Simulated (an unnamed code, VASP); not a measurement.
## Sn3Cl: VASP beside the unnamed code

```xyz
4
Lattice="4.6527 0.0000 0.0000 0.0000 4.6527 0.0000 0.0000 0.0000 4.6527" Properties=species:S:1:pos:R:3 pbc="T T T"
Sn    0.0000    2.3264    2.3264
Sn    2.3264    0.0000    2.3264
Sn    2.3264    2.3264    0.0000
Cl    0.0000    0.0000    0.0000
```

Alike in both runs: task relaxation of cell and atoms; functional PBE; k mesh 10 × 10 × 10; occupations gaussian, width 0.1 eV; no spin polarisation.

|  | VASP | unnamed code |
| --- | --- | --- |
| version | VASP 6.6.1 | unnamed code |
| potentials or method | VASP PAW PBE potentials, release 64 (Sn_d, Cl) | scalar-relativistic, plane waves, PAW |
| plane-wave cutoff (eV) | 600 | 420 |
| valence electrons in the cell | 49 | 49 |

The unnamed code gave:

```
gap on the k mesh at the Fermi level, each at its own relaxed structure (eV)  : none
relaxed volume (Å³/atom)                                                      : 27.38
relaxed length of the cell vector where the two differ most in proportion (Å) : 4.784
```

**Question.** Estimate VASP's values.

**Answer.** gap on the k mesh at the Fermi level, each at its own relaxed structure (eV): none; relaxed volume (Å³/atom): 27.36; relaxed length of the cell vector where the two differ most in proportion (Å): 4.783.

A gap of «none» marks a metal or a gap that the smearing closes.

How long it took:

- unnamed code: 39 s of wall time on 1 thread of an Intel Xeon Platinum 8488C (Sapphire Rapids), started by `dft run input.yaml --threads 1 --pin off --max-ram 2560MiB --backend cpu --events-out ev --progress --plain --runs-dir out`.

Each run was timed once on a shared host, so it is rough. The unnamed code's time covers its whole relaxation, of 5 steps. The unnamed code was a development build.
